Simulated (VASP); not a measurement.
# K in VASP: single point with PBE

Aim: the single point of K with PBE.

Program: VASP 6.6.1. These are calculated values, not measurements. Logs are shortened: lines on timing, memory, paths and dates and some standing lists are left out, and cuts for length are marked.

## (1) The cell of the first run

The cell holds a sublattice, 1 atom: a = 6.878 Å, b = 6.878 Å, c = 6.878 Å, α = 60.00°, β = 60.00°, γ = 60.00°.

## (2) Single point, PBE

The input, INCAR:

```
SYSTEM = K
  PREC = Accurate
  ENCUT = 400
  EDIFF = 1E-6
  ISMEAR = 0
  SIGMA = 0.1
  LREAL = .FALSE.
  LASPH = .TRUE.
  NELM = 120
  ALGO = Normal
  ISIF = 2
  LWAVE = .FALSE.
  LCHARG = .FALSE.
  GGA = PE
  NBANDS = 10
  GGA_COMPAT = .FALSE.
```

The input, KPOINTS:

```
regular mesh
0
G
  6 6 6
  0 0 0
```

The input, POSCAR:

```
K
1.0
    0.0000000000      4.8635190000      4.8635190000
    4.8635190000      0.0000000000      4.8635190000
    4.8635190000      4.8635190000      0.0000000000
K
1
Direct
    0.5000000000      0.5000000000      0.5000000000
```

Potentials or basis: VASP PAW PBE potentials, release 64 (K_sv).

Run with:

```
> cat potpaw_PBE.64/K_sv/POTCAR > POTCAR
> mpirun -np 1 vasp_std > vasp.out
```

OUTCAR:

```text
SYSTEM = K
   PREC = Accurate
   ENCUT = 400
   EDIFF = 1E-6
   ISMEAR = 0
   LREAL = .FALSE.
   LASPH = .TRUE.
   NELM = 120
   ISIF = 2
   GGA = PE

 ion  position               nearest neighbor table
   1  0.500  0.500  0.500-

  LATTYP: Found a face centered cubic cell.
 ALAT       =     9.7270380000

  Lattice vectors:

 A1 = (   0.0000000000,   4.8635190000,   4.8635190000)
 A2 = (   4.8635190000,   0.0000000000,   4.8635190000)
 A3 = (   4.8635190000,   4.8635190000,   0.0000000000)

Analysis of symmetry for initial positions (statically):
=====================================================================
 Subroutine PRICEL returns:
 Original cell was already a primitive cell.

 Routine SETGRP: Setting up the symmetry group for a
 face centered cubic supercell.

 Subroutine GETGRP returns: Found 48 space group operations
 (whereof 48 operations were pure point group operations)
 out of a pool of 48 trial point group operations.

The static configuration has the point symmetry O_h .

Analysis of symmetry for dynamics (positions and initial velocities):
=====================================================================
 Subroutine PRICEL returns:
 Original cell was already a primitive cell.

 Routine SETGRP: Setting up the symmetry group for a
 face centered cubic supercell.

 Subroutine GETGRP returns: Found 48 space group operations
 (whereof 48 operations were pure point group operations)
 out of a pool of 48 trial point group operations.

The dynamic configuration has the point symmetry O_h .

 Subroutine INISYM returns: Found 48 space group operations
 (whereof 48 operations are pure point group operations),
 and found     1 'primitive' translations

----------------------------------------------------------------------------------------

                                     Primitive cell

  volume of cell :     230.0816

  direct lattice vectors                    reciprocal lattice vectors
     0.000000000  4.863519000  4.863519000    -0.102806219  0.102806219  0.102806219
     4.863519000  0.000000000  4.863519000     0.102806219 -0.102806219  0.102806219
     4.863519000  4.863519000  0.000000000     0.102806219  0.102806219 -0.102806219

  length of vectors
     6.878054531  6.878054531  6.878054531     0.178065595  0.178065595  0.178065595

  position of ions in fractional coordinates (direct lattice)
     0.500000000  0.500000000  0.500000000

  ion indices of the primitive-cell ions
   primitive index   ion index
                 1           1

----------------------------------------------------------------------------------------

 KPOINTS: regular mesh

Automatic generation of k-mesh.
 Grid dimensions read from file:
 generate k-points for:    6    6    6

 Generating k-lattice:

  Cartesian coordinates                     Fractional coordinates (reciprocal lattice)
    -0.017134370  0.017134370  0.017134370     0.166666667  0.000000000  0.000000000
     0.017134370 -0.017134370  0.017134370     0.000000000  0.166666667  0.000000000
     0.017134370  0.017134370 -0.017134370     0.000000000  0.000000000  0.166666667

  Length of vectors
     0.029677599  0.029677599  0.029677599

  Shift w.r.t. Gamma in fractional coordinates (k-lattice)
     0.000000000  0.000000000  0.000000000

 Subroutine IBZKPT returns following result:
 ===========================================

 Found     16 irreducible k-points:

 Following reciprocal coordinates:
            Coordinates               Weight
  0.000000  0.000000  0.000000      1.000000
  0.166667  0.000000  0.000000      8.000000
  0.333333  0.000000  0.000000      8.000000
  0.500000  0.000000  0.000000      4.000000
  0.166667  0.166667  0.000000      6.000000
  0.333333  0.166667  0.000000     24.000000
[... 8 lines left out ...]
 -0.333333  0.333333  0.166667     24.000000
 -0.333333  0.500000  0.166667     12.000000
   k-points           NKPTS =     16   k-points in BZ     NKDIM =     16   number of bands    NBANDS=     10
   number of dos      NEDOS =    301   number of ions     NIONS =      1
   total plane-waves  NPLWV = 110592
   dimension x,y,z NGX =    48 NGY =   48 NGZ =   48
   dimension x,y,z NGXF=    96 NGYF=   96 NGZF=   96
   ions per type =               1
   NGX,Y,Z   is equivalent  to a cutoff of  11.60, 11.60, 11.60 a.u.
   NGXF,Y,Z  is equivalent  to a cutoff of  23.20, 23.20, 23.20 a.u.
 SYSTEM =  K
   PREC   = accura    normal or accurate (medium, high low for compatibility)
   ISTART =      0    job   : 0-new  1-cont  2-samecut
   ICHARG =      2    charge: 1-file 2-atom 10-const
   ISPIN  =      1    spin polarized calculation?
   LNONCOLLINEAR =      F non collinear calculations
   LSORBIT =      F    spin-orbit coupling
   LASPH  =      T    aspherical Exc in radial PAW
   ENCUT  =  400.0 eV  29.40 Ry    5.42 a.u.  11.22 11.22 11.22*2*pi/ulx,y,z
   NELM   =    120;   NELMIN=  2; NELMDL= -5     # of ELM steps
   EDIFF  = 0.1E-05   stopping-criterion for ELM
   LREAL  =      F    real-space projection
   EDIFFG = 0.1E-04   stopping-criterion for IOM
   NSW    =      0    number of steps for IOM
   IBRION =     -1    ionic relax: 0-MD 1-quasi-New 2-CG
   NFREE  =      0    steps in history (QN), initial steepest desc. (CG)
   ISIF   =      2    stress and relaxation
   ISYM   =      2    0-nonsym 1-usesym 2-fastsym
   POTIM  = 0.5000    time-step for ionic-motion
   TEBEG  =    0.0;   TEEND  =   0.0 temperature during run
   PSTRESS=    0.0 pullay stress
   NELECT =       9.0000    total number of electrons
   NUPDOWN=      -1.0000    fix difference up-down
   EMIN   =  10.00;   EMAX   =-10.00  energy-range for DOS
   EFERMI =   0.00;   METHOD = LEGACY
   ISMEAR =     0;   SIGMA  =   0.10  broadening in eV -4-tet -1-fermi 0-gaus
   EFERMI_NEDOS =   21; number of points for ismear=-14 and -15
   IALGO  =     38    algorithm
   IMIX   =      4    mixing-type and parameters
     AMIX     =   0.40;   BMIX     =  1.00
     AMIX_MAG =   1.60;   BMIX_MAG =  1.00
  volume/ion in A,a.u.               =     230.08      1552.67
  Fermi-wavevector in a.u.,A,eV,Ry     =   0.555727  1.050172  4.201926  0.308833
  Thomas-Fermi vector in A             =   1.589589
   LORBIT       =      0    0 simple, 1 ext, 2 COOP (PROOUT), +10 PAW based schemes
   GGA     = PE    functional components
   LHFCALC =     F    Hartree Fock is set to
   AEXX    =    0.0000 exact exchange contribution
   IVDW    =     0    specifies the selected vdW correction
   LEPSILON=     F    determine dielectric tensor
   LRPA    =     F    only Hartree local field effects (RPA)
 non-spin polarized calculation
 Gauss-broadening in eV      SIGMA  =   0.10
  energy-cutoff  :      400.00
  volume of cell :      230.08
 maximum number of plane-waves:      4279
 NGX is ok and might be reduce to    48
   NGX = 23   NGY = 23   NGZ = 23

 number of electron       8.9999998 magnetization

 Free energy of the ion-electron system (eV)
  ---------------------------------------------------
  ext. energy  EPLUGINS =         0.00000000
  ---------------------------------------------------
  free energy    TOTEN  =        -0.50352946 eV

  energy without entropy =       -0.49292093  energy(sigma->0) =       -0.49822519

 E-fermi :  -1.5214     XC(G=0):  -3.5111

 val. band max:       -1.5690157584   @ k =   0.5000   0.3333   0.1667
 cond. band min:      -1.4417266210   @ k =   0.5000   0.0000   0.0000
 fundamental gap:      0.1272891373
 Fermi energy:        -1.5214182109

 k-point     1 :       0.0000    0.0000    0.0000
  band No.  band energies     occupation
      1     -34.5959      2.00000
      2     -18.0549      2.00000
      3     -18.0549      2.00000
      4     -18.0549      2.00000
      5      -2.4603      2.00000
      6       1.4548      0.00000
      7       1.4548      0.00000
      8       1.4548      0.00000
      9       2.1104      0.00000
     10       2.1109      0.00000

 k-point     2 :       0.1667    0.0000    0.0000
  band No.  band energies     occupation
      1     -34.5959      2.00000
      2     -18.0550      2.00000
      3     -18.0549      2.00000
      4     -18.0549      2.00000
      5      -2.3237      2.00000
      6       0.7645      0.00000
      7       1.4239      0.00000
      8       1.4239      0.00000
      9       1.8725      0.00000
     10       1.9852      0.00000

 k-point     3 :       0.3333    0.0000    0.0000
  band No.  band energies     occupation
      1     -34.5959      2.00000
      2     -18.0552      2.00000
      3     -18.0549      2.00000
      4     -18.0549      2.00000
      5      -1.9238      2.00000
      6      -0.2751      0.00000
      7       1.3704      0.00000
      8       1.3704      0.00000
      9       1.6080      0.00000
     10       1.8335      0.00000

 k-point     4 :       0.5000    0.0000    0.0000
  band No.  band energies     occupation
      1     -34.5959      2.00000
      2     -18.0553      2.00000
      3     -18.0549      2.00000
      4     -18.0549      2.00000
      5      -1.4417      0.25974
      6      -0.9898      0.00000
      7       1.3464      0.00000
      8       1.3464      0.00000
      9       1.5361      0.00000
     10       1.7732      0.00000

 k-point     5 :       0.1667    0.1667    0.0000
  band No.  band energies     occupation
      1     -34.5959      2.00000
      2     -18.0550      2.00000
      3     -18.0549      2.00000
      4     -18.0549      2.00000
      5      -2.2780      2.00000
      6       1.0728      0.00000
      7       1.1916      0.00000
      8       1.1916      0.00000
      9       1.5309      0.00000
     10       1.5888      0.00000

 k-point     6 :       0.3333    0.1667    0.0000
  band No.  band energies     occupation
      1     -34.5959      2.00000
      2     -18.0551      2.00000
      3     -18.0549      2.00000
      4     -18.0549      2.00000
      5      -1.9638      2.00000
      6       0.1646      0.00000
      7       1.0320      0.00000
      8       1.0735      0.00000
      9       1.0855      0.00000
     10       1.8322      0.00000

 k-point     7 :       0.5000    0.1667    0.0000
  band No.  band energies     occupation
      1     -34.5959      2.00000
      2     -18.0552      2.00000
      3     -18.0550      2.00000
      4     -18.0550      2.00000
      5      -1.4303      0.19770
      6      -0.7476      0.00000
      7       0.6609      0.00000
      8       1.0872      0.00000
      9       1.1028      0.00000
     10       2.0770      0.00000

 k-point     8 :      -0.3333    0.1667    0.0000
  band No.  band energies     occupation
      1     -34.5959      2.00000
      2     -18.0552      2.00000
      3     -18.0550      2.00000
      4     -18.0549      2.00000
      5      -1.6216      1.84340
      6      -0.4785      0.00000
      7       0.4768      0.00000
      8       1.2890      0.00000
      9       1.3425      0.00000
     10       1.9217      0.00000

 k-point     9 :      -0.1667    0.1667    0.0000
  band No.  band energies     occupation
      1     -34.5959      2.00000
      2     -18.0551      2.00000
      3     -18.0549      2.00000
      4     -18.0549      2.00000
      5      -2.0982      2.00000
      6       0.4719      0.00000
      7       0.5674      0.00000
      8       1.6095      0.00000
      9       1.7030      0.00000
     10       1.7482      0.00000

 k-point    10 :       0.3333    0.3333    0.0000
  band No.  band energies     occupation
      1     -34.5959      2.00000
      2     -18.0552      2.00000
      3     -18.0550      2.00000
      4     -18.0550      2.00000
      5      -1.7388      1.99789
      6       0.3346      0.00000
      7       0.6488      0.00000
      8       0.8840      0.00000
      9       0.8840      0.00000
     10       0.9362      0.00000

 k-point    11 :       0.5000    0.3333    0.0000
  band No.  band energies     occupation
      1     -34.5959      2.00000
      2     -18.0552      2.00000
      3     -18.0551      2.00000
      4     -18.0550      2.00000
      5      -1.2681      0.00034
      6      -0.2650      0.00000
      7      -0.0639      0.00000
      8       0.7293      0.00000
      9       0.8582      0.00000
     10       1.6505      0.00000

 k-point    12 :      -0.3333    0.3333    0.0000
  band No.  band energies     occupation
      1     -34.5959      2.00000
      2     -18.0552      2.00000
      3     -18.0552      2.00000
      4     -18.0550      2.00000
      5      -1.1031      0.00000
      6      -0.4464      0.00000
      7      -0.4045      0.00000
      8       0.9320      0.00000
      9       1.0026      0.00000
     10       2.2967      0.00000

 k-point    13 :       0.5000    0.5000    0.0000
  band No.  band energies     occupation
      1     -34.5959      2.00000
      2     -18.0553      2.00000
      3     -18.0550      2.00000
      4     -18.0550      2.00000
      5      -0.9859      0.00000
      6      -0.7064      0.00000
      7       0.4963      0.00000
      8       0.7298      0.00000
      9       0.7715      0.00000
     10       0.7715      0.00000

 k-point    14 :       0.5000    0.3333    0.1667
  band No.  band energies     occupation
      1     -34.5959      2.00000
      2     -18.0552      2.00000
      3     -18.0550      2.00000
      4     -18.0550      2.00000
      5      -1.5690      1.49914
      6       0.0345      0.00000
      7       0.0402      0.00000
      8       0.5313      0.00000
      9       1.6513      0.00000
     10       1.7779      0.00000

 k-point    15 :      -0.3333    0.3333    0.1667
  band No.  band energies     occupation
      1     -34.5959      2.00000
      2     -18.0552      2.00000
      3     -18.0551      2.00000
      4     -18.0550      2.00000
      5      -1.0797      0.00000
      6      -0.6805      0.00000
      7       0.0883      0.00000
      8       0.2496      0.00000
      9       1.6967      0.00000
     10       1.9617      0.00000

 k-point    16 :      -0.3333    0.5000    0.1667
  band No.  band energies     occupation
      1     -34.5959      2.00000
      2     -18.0552      2.00000
      3     -18.0551      2.00000
      4     -18.0550      2.00000
      5      -0.8536      0.00000
      6      -0.5551      0.00000
      7      -0.1077      0.00000
      8      -0.0495      0.00000
      9       1.5658      0.00000
     10       1.7514      0.00000

------------------------ aborting loop because EDIFF is reached ----------------------------------------

  FORCE on cell =-STRESS in cart. coord.  units (eV):
  Direction    XX          YY          ZZ          XY          YZ          ZX
  --------------------------------------------------------------------------------------
  -------------------------------------------------------------------------------------
  Total       -0.6209256     -0.6209256     -0.6209256      0.0000000     -0.0000000     -0.0000000
  in kB       -4.3238269     -4.3238269     -4.3238269      0.0000000     -0.0000000     -0.0000000
  external PRESSURE =      -4.3238269 kB  Pullay stress =       0.0000000 kB

 VOLUME and BASIS-vectors are now :
 -----------------------------------------------------------------------------
  energy-cutoff  :      400.00
  volume of cell :      230.08
      direct lattice vectors                 reciprocal lattice vectors
     0.000000000  4.863519000  4.863519000    -0.102806219  0.102806219  0.102806219
     4.863519000  0.000000000  4.863519000     0.102806219 -0.102806219  0.102806219
     4.863519000  4.863519000  0.000000000     0.102806219  0.102806219 -0.102806219

 POSITION                                       TOTAL-FORCE (eV/Angst)
 -----------------------------------------------------------------------------------
      4.86352      4.86352      4.86352        -0.000000     -0.000000      0.000000
 -----------------------------------------------------------------------------------
    total drift:                               -0.000000     -0.000000     -0.000000

  FREE ENERGIE OF THE ION-ELECTRON SYSTEM (eV)
  ---------------------------------------------------
  free  energy   TOTEN  =        -0.5035294587 eV

  energy  without entropy=       -0.4929209287  energy(sigma->0) =       -0.49822519
```

Run time: 14 s. Hardware: 1 thread of Intel Xeon 6975P-C (Granite Rapids), shared host; peak memory 0.29 GiB.

Results:

| Quantity | Value |
| --- | --- |
| Free energy | -0.5035 eV |
| Pressure | -0.4 GPa |
